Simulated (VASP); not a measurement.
A run of VASP 6.6.1:

The input INCAR:

```
ALGO     = Normal         # electronic algorithm
DIPOL    = 0.5 0.5 0.500
EDIFF    = 1E-7           # SCF threshold, eV
ENCUT    = 520            # plane-wave cutoff, eV
GGA      = PE             # functional
IDIPOL   = 3            
ISIF     = 2              # what is computed and relaxed
ISMEAR   = -1             # smearing method
LASPH    = T              # aspherical terms in the spheres
LCHARG   = F              # write CHGCAR
LDIPOL   = T            
LREAL    = F              # projectors in reciprocal space
LWAVE    = F              # write WAVECAR
NBANDS   = 54             # bands
NELM     = 100            # most SCF steps
PREC     = Accurate       # precision mode
SIGMA    = 0.025          # smearing width, eV
```

The input KPOINTS:

```
k-points
0
Gamma
  12 8 1
```

The input POSCAR:

```
Ta
1.0
    2.8743851347      0.0000000000      0.0000000000
    0.0000000000      4.6938512695      0.0000000000
    0.0000000000      0.0000000000     24.4849870289
Ta
8
Direct
    0.3333333333      0.5000000000      0.3063101480
    0.6666666667      0.0000000000      0.3616501057
    0.0000000000      0.5000000000      0.4169900634
    0.3333333333      0.0000000000      0.4723300211
    0.6666666667      0.5000000000      0.5276699789
    0.0000000000      0.0000000000      0.5830099366
    0.3333333333      0.5000000000      0.6383498943
    0.6666666667      0.0000000000      0.6936898520
```

Potentials or basis: VASP PAW PBE potentials, release 64 (Ta_pv).

Launch:

```sh
$ cat potpaw_PBE.64/Ta_pv/POTCAR > POTCAR
$ mpirun -np 1 vasp_std > vasp.out
```

Hardware: 1 thread of Intel(R) Xeon(R) Platinum 8259CL CPU @ 2.50GHz (Skylake/Cascade Lake), on a shared host.

Task: How long does it take, and how much memory?

Result: Run time: 21 min on 1 thread of Intel(R) Xeon(R) Platinum 8259CL CPU @ 2.50GHz (Skylake/Cascade Lake), on a shared host, peak memory 0.69 GiB. Counts: scf iterations 30, k points 35.
